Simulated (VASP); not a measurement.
# BeS in VASP: notebook, part 2 of 2

VASP 6.6.1. Earlier steps stand in the parts before.

### Step 3. Single point, PBE (epitaxial 111 strain +3.0%)

INCAR

```
PREC = Accurate
ENCUT = 520
EDIFF = 1E-7
ISMEAR = 0
SIGMA = 0.01
LREAL = F
LASPH = T
NELM = 80
ALGO = Normal
ISIF = 2
LWAVE = F
LCHARG = F
GGA = PE
NBANDS = 11
```

KPOINTS

```
Automatic mesh
0
Gamma
  6 6 6
```

POSCAR

```
BeS
1.0
   -0.0657638974      2.4415715199      2.4415715199
    2.4415715199     -0.0657638974      2.4415715199
    2.4415715199      2.4415715199     -0.0657638974
Be S
1 1
Direct
   -0.0011243167     -0.0011243167     -0.0011243167
    0.2511243167      0.2511243167      0.2511243167
```

Potentials or basis: VASP PAW PBE potentials, release 64 (Be, S).

Run with:

```bash
> cat potpaw_PBE.64/Be/POTCAR potpaw_PBE.64/S/POTCAR > POTCAR
> mpirun -np 1 vasp_std > vasp.out
```

It used 9.2 s of CPU time on 1 thread of Intel Xeon 6975P-C (shared host).

Results (log left out):

* Free energy: -9.9803 eV
* Pressure: -3.6 GPa
* Largest force: 0.014 eV/Å
* Band gap on the k mesh: 3.07 eV, indirect (least direct gap 5.04 eV)

Forces in eV/Å, atoms in the order of the input:
```
Be  -0.008 -0.008 -0.008
S    0.008  0.008  0.008
```

Stress tensor (GPa, compression positive):
```
-3.63  2.03  2.03
 2.03 -3.63  2.03
 2.03  2.03 -3.63
```

Levels at points of the mesh, in eV from the valence-band top:
```tsv
k point	band 1	band 2	band 3	band 4	band 5	band 6	band 7	band 8
(0.00, 0.00, 0.00)	-13.45	-0.22	-0.22	0.00	5.04	5.37	5.37	6.09
(0.50, 0.00, 0.00)	-12.05	-5.57	-1.07	-1.00	5.20	6.33	6.65	10.78
(0.50, 0.50, 0.00)	-11.51	-4.87	-2.74	-2.42	3.07	4.84	12.00	12.18
(0.50, 0.50, 0.50)	-11.85	-5.53	-1.29	-1.29	4.81	6.24	6.24	10.63
```

Caveat: the cell differs from its parent crystal (epitaxial 111 strain +3.0%). A k mesh can miss the band edges.

### Step 4. Single point, PBE (epitaxial 111 strain +4.0%)

INCAR

```
SYSTEM = BeS
PREC = Accurate
ENCUT = 520
EDIFF = 1E-7
ISMEAR = 0
SIGMA = 0.01
LREAL = .FALSE.
LASPH = .TRUE.
NELM = 80
ALGO = Normal
ISIF = 2
LWAVE = .FALSE.
LCHARG = .FALSE.
GGA = PE
NBANDS = 11
```

KPOINTS

```
Automatic mesh
0
G
  6 6 6
  0 0 0
```

POSCAR

```
BeS
1.0
   -0.0875525199      2.4441259597      2.4441259597
    2.4441259597     -0.0875525199      2.4441259597
    2.4441259597      2.4441259597     -0.0875525199
Be S
1 1
Direct
   -0.0014477781     -0.0014477781     -0.0014477781
    0.2514477781      0.2514477781      0.2514477781
```

Run with:

```bash
> cat potpaw_PBE.64/Be/POTCAR potpaw_PBE.64/S/POTCAR > POTCAR
> mpirun -np 1 vasp_std > vasp.out
```

It used 9.5 s of CPU time on 1 thread of Intel Xeon 6975P-C, with other jobs on the host.

The run converged. Its results:

```
Free energy            : -9.9563 eV
Pressure               : -4.8 GPa
Largest force          : 0.015 eV/Å
Band gap on the k mesh : 3.05 eV, indirect (least direct gap 4.83 eV)
```

Forces on the atoms (eV/Å):
```
Be  -0.009 -0.009 -0.009
S    0.009  0.009  0.009
```

Stress tensor (GPa, compression positive):
```
-4.76  2.59  2.59
 2.59 -4.76  2.59
 2.59  2.59 -4.76
```

Levels at points of the mesh, in eV from the valence-band top:
| k point | band 1 | band 2 | band 3 | band 4 | band 5 | band 6 | band 7 | band 8 | band 9 |
| --- | --- | --- | --- | --- | --- | --- | --- | --- | --- |
| (0.00, 0.00, 0.00) | -13.39 | -0.27 | -0.27 | 0.00 | 4.83 | 5.29 | 5.29 | 6.22 | 12.50 |
| (0.50, 0.00, 0.00) | -12.04 | -5.51 | -1.07 | -0.98 | 5.13 | 6.27 | 6.70 | 10.65 | 13.85 |
| (0.50, 0.50, 0.00) | -11.50 | -4.83 | -2.77 | -2.35 | 3.05 | 4.83 | 11.76 | 12.01 | 14.41 |
| (0.50, 0.50, 0.50) | -11.79 | -5.46 | -1.36 | -1.36 | 4.63 | 6.15 | 6.15 | 10.47 | 14.50 |

Caveat: the cell differs from its parent crystal (epitaxial 111 strain +4.0%).

### Step 5. Single point, r2SCAN

This run uses another cell than the first one, of 14.43 Å³/atom, 0.968 times its volume.

POSCAR

```
BeS
1.0
    0.0000000000      2.4343062304      2.4343062304
    2.4343062304      0.0000000000      2.4343062304
    2.4343062304      2.4343062304      0.0000000000
Be S
1 1
Direct
    0.0000000000      0.0000000000      0.0000000000
    0.2500000000      0.2500000000      0.2500000000
```

INCAR.step1

```
  ALGO = Normal
  EDIFF = 1E-4
  ENCUT = 520
  GGA = PE
  ISMEAR = 0
  LASPH = T
  LCHARG = F
  LREAL = F
  LWAVE = T
  NBANDS = 11
  NELM = 80
  PREC = Accurate
  SIGMA = 0.01
```

INCAR.step2

```
  ALGO = Normal
  EDIFF = 1E-6
  ENCUT = 520
  ISIF = 2
  ISMEAR = 0
  ISTART = 1
  LASPH = T
  LCHARG = T
  LELF = T
  LMIXTAU = T
  LREAL = F
  LVHAR = T
  LWAVE = F
  METAGGA = R2SCAN
  NBANDS = 11
  NELM = 80
  PREC = Accurate
  SIGMA = 0.01
```

KPOINTS

```
k-points
0
Gamma
  10 10 10
```

Potentials or basis: VASP PAW PBE potentials, release 64 (Be, S).

Run with:

```bash
> cat potpaw_PBE.64/Be/POTCAR potpaw_PBE.64/S/POTCAR > POTCAR
> cp INCAR.step1 INCAR
> mpirun -np 1 vasp_std > vasp.out
> cp INCAR.step2 INCAR
> mpirun -np 1 vasp_std > vasp.out
```

OUTCAR:

```text
EDIFF = 1E-6
   ENCUT = 520
   ISIF = 2
   ISMEAR = 0
   ISTART = 1
   LASPH = T
   LREAL = F
   METAGGA = R2SCAN
   NELM = 80
   PREC = Accurate

 ion  position               nearest neighbor table
   1  0.000  0.000  0.000-   2 2.11   2 2.11   2 2.11   2 2.11
   2  0.250  0.250  0.250-   1 2.11   1 2.11   1 2.11   1 2.11

  LATTYP: Found a face centered cubic cell.
 ALAT       =     4.8686124608

  Lattice vectors:

 A1 = (   0.0000000000,   2.4343062304,   2.4343062304)
 A2 = (   2.4343062304,   0.0000000000,   2.4343062304)
 A3 = (   2.4343062304,   2.4343062304,   0.0000000000)

Analysis of symmetry for initial positions (statically):
=====================================================================
 Subroutine PRICEL returns:
 Original cell was already a primitive cell.

 Routine SETGRP: Setting up the symmetry group for a
 face centered cubic supercell.

 Subroutine GETGRP returns: Found 24 space group operations
 (whereof 24 operations were pure point group operations)
 out of a pool of 48 trial point group operations.

The static configuration has the point symmetry T_d .

[... 172 lines left out ...]
      3       3.8485      2.00000
      4       3.8485      2.00000
      5      10.1125      0.00000
      6      10.1125      0.00000
      7      10.1125      0.00000
      8      10.4332      0.00000
      9      17.2503      0.00000
     10      17.2503      0.00000
     11      19.6604      0.00000
[... 309 lines left out ...]
 k-point    24 :       0.4000    0.3000    0.0000
  band No.  band energies     occupation
      1      -8.7324      2.00000
      2      -0.3933      2.00000
      3       1.3779      2.00000
      4       1.6385      2.00000
      5       8.4334      0.00000
      6      10.2085      0.00000
      7      14.7786      0.00000
      8      14.8968      0.00000
      9      18.5677      0.00000
     10      19.9162      0.00000
     11      21.7280      0.00000

 [... further k-points ...]

------------------------ aborting loop because EDIFF is reached ----------------------------------------

  FORCE on cell =-STRESS in cart. coord.  units (eV):
  Direction    XX          YY          ZZ          XY          YZ          ZX
  --------------------------------------------------------------------------------------
  -------------------------------------------------------------------------------------
  Total        0.0486096      0.0486096      0.0486096      0.0000000      0.0000000      0.0000000
  in kB        2.6994610      2.6994610      2.6994610      0.0000000      0.0000000      0.0000000
  external PRESSURE =       2.6994610 kB  Pullay stress =       0.0000000 kB

 VOLUME and BASIS-vectors are now :
 -----------------------------------------------------------------------------
  energy-cutoff  :      520.00
  volume of cell :       28.85
      direct lattice vectors                 reciprocal lattice vectors
     0.000000000  2.434306230  2.434306230    -0.205397330  0.205397330  0.205397330
     2.434306230  0.000000000  2.434306230     0.205397330 -0.205397330  0.205397330
     2.434306230  2.434306230  0.000000000     0.205397330  0.205397330 -0.205397330

 POSITION                                       TOTAL-FORCE (eV/Angst)
 -----------------------------------------------------------------------------------
      0.00000      0.00000      0.00000         0.000000      0.000000      0.000000
      1.21715      1.21715      1.21715        -0.000000     -0.000000     -0.000000
 -----------------------------------------------------------------------------------
    total drift:                                0.000000      0.000000      0.000000

  FREE ENERGIE OF THE ION-ELECTRON SYSTEM (eV)
  ---------------------------------------------------
  free  energy   TOTEN  =       -14.7866640199 eV

  energy  without entropy=      -14.7866640199  energy(sigma->0) =      -14.78666402
```

Wall time 72 s (1 thread of Intel Xeon 6975P-C, shared host); peak memory 0.16 GiB.

What came out:

```
Free energy            : -14.7867 eV
Pressure               : 0.3 GPa
Band gap on the k mesh : 3.60 eV, indirect (least direct gap 6.26 eV)
```

Caveat: the PAW data sets were made with another functional, which shifts forces and pressure a little. A k mesh can miss the band edges.

### Step 6. Single point, PBE (epitaxial 111 strain -4.0%)

INCAR

```
  ALGO = Normal
  EDIFF = 1E-7
  ENCUT = 520
  GGA = PE
  ISIF = 2
  ISMEAR = -1
  LASPH = True
  LCHARG = True
  LELF = True
  LREAL = False
  LVHAR = True
  LWAVE = False
  NBANDS = 11
  NELM = 100
  PREC = Accurate
  SIGMA = 0.02
```

KPOINTS is that of step 5.

POSCAR

```
BeS
1.0
    0.0898538628      2.4267878440      2.4267878440
    2.4267878440      0.0898538628      2.4267878440
    2.4267878440      2.4267878440      0.0898538628
Be S
1 1
Direct
    0.0021169931      0.0021169931      0.0021169931
    0.2478830069      0.2478830069      0.2478830069
```

Potentials or basis: VASP PAW PBE potentials, release 64 (Be, S).

Run with:

```bash
> cat potpaw_PBE.64/Be/POTCAR potpaw_PBE.64/S/POTCAR > POTCAR
> mpirun -np 1 vasp_std > vasp.out
```

Run time: 36 s. Hardware: 1 thread of Intel Xeon 6975P-C, shared host; peak memory 0.17 GiB.

The run converged. Its results:

* Free energy: -9.9356 eV
* Pressure: 7.7 GPa
* Largest force: 0.018 eV/Å
* Band gap on the k mesh: 2.75 eV, indirect (least direct gap 4.72 eV)

Forces on the atoms (eV/Å):
```
Be   0.010  0.010  0.010
S   -0.010 -0.010 -0.010
```

Stress tensor (GPa, compression positive):
```
 7.65 -3.56 -3.56
-3.56  7.65 -3.56
-3.56 -3.56  7.65
```

Levels at points of the mesh, in eV from the valence-band top:
```csv
k point,band 1,band 2,band 3,band 4,band 5,band 6,band 7,band 8,band 9
"(0.00, 0.00, 0.00)",-14.26,-0.52,0.00,0.00,4.72,5.73,5.73,6.44,12.76
"(0.50, 0.00, 0.00)",-12.40,-6.32,-1.50,-1.27,5.30,6.13,6.47,11.14,14.09
"(0.50, 0.50, 0.00)",-11.88,-5.50,-3.25,-2.75,2.75,4.73,12.84,13.00,15.99
"(0.50, 0.50, 0.50)",-12.73,-6.39,-0.96,-0.96,5.98,6.67,6.67,11.48,14.76
```

Caveat: the cell differs from its parent crystal (epitaxial 111 strain -4.0%). A k mesh can miss the band edges.

### Step 7. Overview

```csv
level,cell,k mesh,smearing,gap on the mesh (eV),pressure (GPa),largest force (eV/Å)
PBE,"a = 3.450 Å, angles 61.2°, 2 atoms",6 × 6 × 6,gaussian 0.01 eV,3.09,-2.4,0.01
PBE,"a = 3.454 Å, angles 61.8°, 2 atoms",6 × 6 × 6,gaussian 0.01 eV,3.07,-3.6,0.01
PBE,"a = 3.458 Å, angles 62.4°, 2 atoms",6 × 6 × 6,gaussian 0.01 eV,3.05,-4.8,0.01
r2SCAN,"a = 3.443 Å, angles 60.0°, 2 atoms",10 × 10 × 10,gaussian 0.01 eV,3.60,0.3,-
PBE,"a = 3.433 Å, angles 57.5°, 2 atoms",10 × 10 × 10,fermi-dirac 0.02 eV,2.75,7.7,0.02
```

Alike in all rows: task single point; potentials or basis VASP PAW PBE potentials, release 64 (Be, S); no spin polarisation; cutoff (eV) 520.

Caveats: the PAW data sets were made with another functional, which shifts forces and pressure a little (some runs).

Total energies depend on the potentials used, so only differences within one code and one set of settings carry meaning.
